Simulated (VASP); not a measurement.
C: single point with PBEsol+D4

C, a sheet with vacuum:

```
CELL_PARAMETERS angstrom
2.45687 0.00000 0.00000
-1.22843 2.12771 0.00000
0.00000 0.00000 23.80000
ATOMIC_POSITIONS crystal
C 0.33333 0.66667 0.29412
C 0.66667 0.33333 0.29412
```

- Program: VASP 6.6.1
- Task: single point
- Functional: PBEsol
- Dispersion: D4
- Potentials or basis: VASP PAW PBE potentials, release 64 (C)
- Cutoff: 520 eV
- k mesh: 18 × 18 × 1
- Occupations: gaussian, width 0.03 eV
- Spin: no spin polarisation
- Dipole correction: yes
- Further INCAR settings: ALGO = Normal; EDIFF = 1e-06; NBANDS = 11; NELMDL = -8

* Band gap on the k mesh: zero (filled and empty bands touch)
* Dispersion energy per atom: -0.049 eV

Levels at points of the mesh, in eV from the Fermi level:
```
           k point  band 1  band 2  band 3  band 4  band 5  band 6  band 7  band 8  band 9
(0.00, 0.00, 0.00)  -19.57   -7.72   -3.00   -3.00    3.37    4.15    4.37    4.98    5.31
(0.50, 0.00, 0.00)  -14.25  -13.31   -6.43   -2.39    1.66    7.45   11.26   11.40   12.12
```

Run time: 76 s on 1 thread of Intel(R) Xeon(R) Processor (Emerald Rapids), with other jobs on the host, peak memory 0.23 GiB.
